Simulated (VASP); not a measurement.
# CdSb3O (P4/mmm) in VASP: single point with PBE

Aim: the single point of CdSb3O with PBE.

All numbers are computed with VASP 6.6.1; they aren't measurements. Logs are shortened: lines on timing, memory, paths and dates and some standing lists are left out, and cuts for length are marked.

### 1 The cell of the first run

Symmetry: P4/mmm, No. 123, tetragonal system. The conventional cell has a = 3.254 Å, b = 3.254 Å, c = 12.460 Å, α = 90.00°, β = 90.00°, γ = 90.00°. Cd (site symmetry 4/mmm) has 2 Sb at 2.82 Å and 4 Cd at 3.25 Å within 3.7 Å. Within 3.0 Å of Sb (site symmetry 4/mmm) lie 4 O at 2.30 Å. Within 3.7 Å of Sb (site symmetry 4mm) lie 1 Cd at 2.82 Å and 4 Sb at 3.25 Å and 1 O at 3.41 Å. Within 3.0 Å of O (site symmetry 4/mmm) lie 4 Sb at 2.30 Å.

The cell was generated, and may not be a known phase.

### 2 Single point, PBE

INCAR

```
ALGO = Normal
EDIFF = 1E-6
ENCUT = 700
GGA = PE
GGA_COMPAT = False
ISIF = 2
ISMEAR = 0
LASPH = True
LCHARG = True
LELF = True
LREAL = False
LVHAR = True
LWAVE = False
NBANDS = 44
NELM = 120
PREC = Accurate
SIGMA = 0.1
```

KPOINTS

```
k-points
0
Gamma
  6 6 2
```

POSCAR

```
CdSb3O
1.0
    3.2544165073      0.0000000000      0.0000000000
    0.0000000000      3.2544165073      0.0000000000
    0.0000000000      0.0000000000     12.4600673994
Cd Sb O
1 3 1
Direct
    0.5000000000      0.5000000000      0.0000000000
    0.0000000000      0.0000000000      0.5000000000
    0.5000000000      0.5000000000      0.2261511725
    0.5000000000      0.5000000000      0.7738488275
    0.5000000000      0.5000000000      0.5000000000
```

Potentials or basis: VASP PAW PBE potentials, release 64 (Cd_sv_GW, Sb_d_GW, O).

Command:

```bash
$ cat potpaw_PBE.64/Cd_sv_GW/POTCAR potpaw_PBE.64/Sb_d_GW/POTCAR potpaw_PBE.64/O/POTCAR > POTCAR
$ mpirun -np 1 vasp_std > vasp.out
```

OUTCAR:

```text
EDIFF = 1E-6
   ENCUT = 700
   GGA = PE
   ISIF = 2
   ISMEAR = 0
   LASPH = True
   LREAL = False
   NELM = 120
   PREC = Accurate

 ion  position               nearest neighbor table
   1  0.500  0.500  0.000-   3 2.82   4 2.82
   2  0.000  0.000  0.500-   5 2.30   5 2.30   5 2.30   5 2.30
   3  0.500  0.500  0.226-   1 2.82
   4  0.500  0.500  0.774-   1 2.82
   5  0.500  0.500  0.500-   2 2.30   2 2.30   2 2.30   2 2.30

  LATTYP: Found a simple tetragonal cell.
 ALAT       =     3.2544165073
 C/A-ratio  =     3.8286640236

  Lattice vectors:

 A1 = (   3.2544165073,   0.0000000000,   0.0000000000)
 A2 = (   0.0000000000,   3.2544165073,   0.0000000000)
 A3 = (   0.0000000000,   0.0000000000,  12.4600673994)

Analysis of symmetry for initial positions (statically):
=====================================================================
 Subroutine PRICEL returns:
 Original cell was already a primitive cell.

 Routine SETGRP: Setting up the symmetry group for a
 simple tetragonal supercell.

 Subroutine GETGRP returns: Found 16 space group operations
 (whereof 16 operations were pure point group operations)
 out of a pool of 16 trial point group operations.

The static configuration has the point symmetry D_4h.

Analysis of symmetry for dynamics (positions and initial velocities):
=====================================================================
 Subroutine PRICEL returns:
 Original cell was already a primitive cell.

 Routine SETGRP: Setting up the symmetry group for a
 simple tetragonal supercell.

 Subroutine GETGRP returns: Found 16 space group operations
 (whereof 16 operations were pure point group operations)
 out of a pool of 16 trial point group operations.

The dynamic configuration has the point symmetry D_4h.

 Subroutine INISYM returns: Found 16 space group operations
 (whereof 16 operations are pure point group operations),
 and found     1 'primitive' translations

----------------------------------------------------------------------------------------

                                     Primitive cell

  volume of cell :     131.9674

  direct lattice vectors                    reciprocal lattice vectors
     3.254416507  0.000000000  0.000000000     0.307274744  0.000000000  0.000000000
     0.000000000  3.254416507  0.000000000     0.000000000  0.307274744  0.000000000
     0.000000000  0.000000000 12.460067399     0.000000000  0.000000000  0.080256388

  length of vectors
     3.254416507  3.254416507 12.460067399     0.307274744  0.307274744  0.080256388

  position of ions in fractional coordinates (direct lattice)
     0.500000000  0.500000000  0.000000000
     0.000000000  0.000000000  0.500000000
     0.500000000  0.500000000  0.226151173
     0.500000000  0.500000000  0.773848827
     0.500000000  0.500000000  0.500000000

  ion indices of the primitive-cell ions
   primitive index   ion index
                 1           1
                 2           2
                 3           3
                 4           4
                 5           5

----------------------------------------------------------------------------------------

 KPOINTS: k-points

Automatic generation of k-mesh.
 Grid dimensions read from file:
 generate k-points for:    6    6    2

 Generating k-lattice:

  Cartesian coordinates                     Fractional coordinates (reciprocal lattice)
     0.051212457  0.000000000  0.000000000     0.166666667  0.000000000  0.000000000
     0.000000000  0.051212457  0.000000000     0.000000000  0.166666667  0.000000000
     0.000000000  0.000000000  0.040128194     0.000000000  0.000000000  0.500000000

  Length of vectors
     0.051212457  0.051212457  0.040128194

  Shift w.r.t. Gamma in fractional coordinates (k-lattice)
     0.000000000  0.000000000  0.000000000

 Subroutine IBZKPT returns following result:
 ===========================================

 Found     20 irreducible k-points:

 Following reciprocal coordinates:
            Coordinates               Weight
  0.000000  0.000000  0.000000      1.000000
  0.166667  0.000000  0.000000      4.000000
  0.333333  0.000000  0.000000      4.000000
  0.500000  0.000000  0.000000      2.000000
  0.166667  0.166667  0.000000      4.000000
  0.333333  0.166667  0.000000      8.000000
[... 12 lines left out ...]
  0.500000  0.333333  0.500000      4.000000
  0.500000  0.500000  0.500000      1.000000
   k-points           NKPTS =     20   k-points in BZ     NKDIM =     20   number of bands    NBANDS=     44
   number of dos      NEDOS =    301   number of ions     NIONS =      5
   total plane-waves  NPLWV =  84672
   dimension x,y,z NGX =    28 NGY =   28 NGZ =  108
   dimension x,y,z NGXF=    56 NGYF=   56 NGZF=  216
   ions per type =               1   3   1
   NGX,Y,Z   is equivalent  to a cutoff of  14.30, 14.30, 14.41 a.u.
   NGXF,Y,Z  is equivalent  to a cutoff of  28.61, 28.61, 28.82 a.u.
 SYSTEM =  unknown system
   PREC   = accura    normal or accurate (medium, high low for compatibility)
   ISTART =      0    job   : 0-new  1-cont  2-samecut
   ICHARG =      2    charge: 1-file 2-atom 10-const
   ISPIN  =      1    spin polarized calculation?
   LNONCOLLINEAR =      F non collinear calculations
   LSORBIT =      F    spin-orbit coupling
   LASPH  =      T    aspherical Exc in radial PAW
   ENCUT  =  700.0 eV  51.45 Ry    7.17 a.u.   7.02  7.02 26.88*2*pi/ulx,y,z
   NELM   =    120;   NELMIN=  2; NELMDL= -5     # of ELM steps
   EDIFF  = 0.1E-05   stopping-criterion for ELM
   LREAL  =      F    real-space projection
   EDIFFG = 0.1E-04   stopping-criterion for IOM
   NSW    =      0    number of steps for IOM
   IBRION =     -1    ionic relax: 0-MD 1-quasi-New 2-CG
   NFREE  =      0    steps in history (QN), initial steepest desc. (CG)
   ISIF   =      2    stress and relaxation
   ISYM   =      2    0-nonsym 1-usesym 2-fastsym
   POTIM  = 0.5000    time-step for ionic-motion
   TEBEG  =    0.0;   TEEND  =   0.0 temperature during run
   PSTRESS=    0.0 pullay stress
   NELECT =      71.0000    total number of electrons
   NUPDOWN=      -1.0000    fix difference up-down
   EMIN   =  10.00;   EMAX   =-10.00  energy-range for DOS
   EFERMI =   0.00;   METHOD = LEGACY
   ISMEAR =     0;   SIGMA  =   0.10  broadening in eV -4-tet -1-fermi 0-gaus
   EFERMI_NEDOS =   21; number of points for ismear=-14 and -15
   IALGO  =     38    algorithm
   IMIX   =      4    mixing-type and parameters
     AMIX     =   0.40;   BMIX     =  1.00
     AMIX_MAG =   1.60;   BMIX_MAG =  1.00
  volume/ion in A,a.u.               =      26.39       178.11
  Fermi-wavevector in a.u.,A,eV,Ry     =   1.331493  2.516156 24.121392  1.772872
  Thomas-Fermi vector in A             =   2.460499
   LORBIT       =      0    0 simple, 1 ext, 2 COOP (PROOUT), +10 PAW based schemes
   GGA     = PE    functional components
   LHFCALC =     F    Hartree Fock is set to
   AEXX    =    0.0000 exact exchange contribution
   IVDW    =     0    specifies the selected vdW correction
   LEPSILON=     F    determine dielectric tensor
   LRPA    =     F    only Hartree local field effects (RPA)
 non-spin polarized calculation
 Gauss-broadening in eV      SIGMA  =   0.10
  energy-cutoff  :      700.00
  volume of cell :      131.97
 maximum number of plane-waves:      5578
   NGX = 15   NGY = 15   NGZ = 53

 number of electron      70.9999991 magnetization

 Free energy of the ion-electron system (eV)
  ---------------------------------------------------
  ext. energy  EPLUGINS =         0.00000000
  ---------------------------------------------------
  free energy    TOTEN  =       -18.41160429 eV

  energy without entropy =      -18.39999077  energy(sigma->0) =      -18.40579753

 E-fermi :   4.4775     XC(G=0):  -9.7656

 val. band max:        4.4440108786   @ k =   0.5000   0.0000   0.5000
 cond. band min:       4.5008202029   @ k =   0.3333   0.0000   0.0000
 fundamental gap:      0.0568093243
 Fermi energy:         4.4774566805

 k-point     1 :       0.0000    0.0000    0.0000
  band No.  band energies     occupation
      1     -98.4788      2.00000
      2     -59.5275      2.00000
      3     -59.5275      2.00000
      4     -59.4897      2.00000
      5     -25.4393      2.00000
      6     -25.3001      2.00000
[... 36 lines left out ...]
     43      12.1039      0.00000
     44      12.2175      0.00000

 k-point     2 :       0.1667    0.0000    0.0000
  band No.  band energies     occupation
      1     -98.4787      2.00000
      2     -59.5301      2.00000
      3     -59.5273      2.00000
      4     -59.4895      2.00000
      5     -25.4218      2.00000
      6     -25.3114      2.00000
[... 36 lines left out ...]
     43      10.7128      0.00000
     44      12.3731      0.00000

 k-point     3 :       0.3333    0.0000    0.0000
  band No.  band energies     occupation
      1     -98.4785      2.00000
      2     -59.5354      2.00000
      3     -59.5269      2.00000
      4     -59.4892      2.00000
      5     -25.3913      2.00000
      6     -25.3339      2.00000
[... 36 lines left out ...]
     43      10.0054      0.00000
     44      11.6223      0.00000

 k-point     4 :       0.5000    0.0000    0.0000
  band No.  band energies     occupation
      1     -98.4784      2.00000
      2     -59.5380      2.00000
      3     -59.5267      2.00000
      4     -59.4890      2.00000
      5     -25.3782      2.00000
      6     -25.3451      2.00000
[... 694 lines left out ...]
     43       9.2309      0.00000
     44      10.3943      0.00000

 k-point    19 :       0.5000    0.3333    0.5000
  band No.  band energies     occupation
      1     -98.4780      2.00000
      2     -59.5375      2.00000
      3     -59.5346      2.00000
      4     -59.4884      2.00000
      5     -25.4117      2.00000
      6     -25.3073      2.00000
[... 36 lines left out ...]
     43       9.0393      0.00000
     44       9.3186      0.00000

 k-point    20 :       0.5000    0.5000    0.5000
  band No.  band energies     occupation
      1     -98.4779      2.00000
      2     -59.5373      2.00000
      3     -59.5373      2.00000
      4     -59.4882      2.00000
      5     -25.4335      2.00000
      6     -25.2863      2.00000
[... 36 lines left out ...]
     43       8.7343      0.00000
     44       8.8578      0.00000

------------------------ aborting loop because EDIFF is reached ----------------------------------------

  FORCE on cell =-STRESS in cart. coord.  units (eV):
  Direction    XX          YY          ZZ          XY          YZ          ZX
  --------------------------------------------------------------------------------------
  -------------------------------------------------------------------------------------
  Total       -0.0488000     -0.0488000      0.0570742      0.0000000      0.0000000      0.0000000
  in kB       -0.5924661     -0.5924661      0.6929207      0.0000000      0.0000000      0.0000000
  external PRESSURE =      -0.1640038 kB  Pullay stress =       0.0000000 kB

 VOLUME and BASIS-vectors are now :
 -----------------------------------------------------------------------------
  energy-cutoff  :      700.00
  volume of cell :      131.97
      direct lattice vectors                 reciprocal lattice vectors
     3.254416507  0.000000000  0.000000000     0.307274744  0.000000000  0.000000000
     0.000000000  3.254416507  0.000000000     0.000000000  0.307274744  0.000000000
     0.000000000  0.000000000 12.460067399     0.000000000  0.000000000  0.080256388

 POSITION                                       TOTAL-FORCE (eV/Angst)
 -----------------------------------------------------------------------------------
      1.62721      1.62721      0.00000         0.000000      0.000000      0.000000
      0.00000      0.00000      6.23003         0.000000      0.000000      0.000000
      1.62721      1.62721      2.81786         0.000000      0.000000      0.001758
      1.62721      1.62721      9.64221         0.000000      0.000000     -0.001758
      1.62721      1.62721      6.23003         0.000000      0.000000      0.000000
 -----------------------------------------------------------------------------------
    total drift:                                0.000000      0.000000     -0.000000

  FREE ENERGIE OF THE ION-ELECTRON SYSTEM (eV)
  ---------------------------------------------------
  free  energy   TOTEN  =       -18.4116042860 eV

  energy  without entropy=      -18.3999907725  energy(sigma->0) =      -18.40579753
```

Wall time 5.1 min (1 thread of AMD EPYC 7R43 (Zen 3), shared host); peak memory 0.35 GiB.

What came out:

- Free energy: -18.4116 eV
- Pressure: 0.0 GPa
- Band gap on the k mesh: zero (an odd number of electrons rules out a gap without spin polarisation)

Stress tensor (GPa, compression positive):
```
-0.06  0.00  0.00
 0.00 -0.06  0.00
 0.00  0.00  0.07
```

Caveat: spin-orbit coupling is left out, which moves the levels of the heavy elements; an odd number of electrons without spin polarisation forces a metal; a magnetic or distorted state may lie lower.

The gap in the log of VASP goes by the Fermi energy; the results here count the filled bands.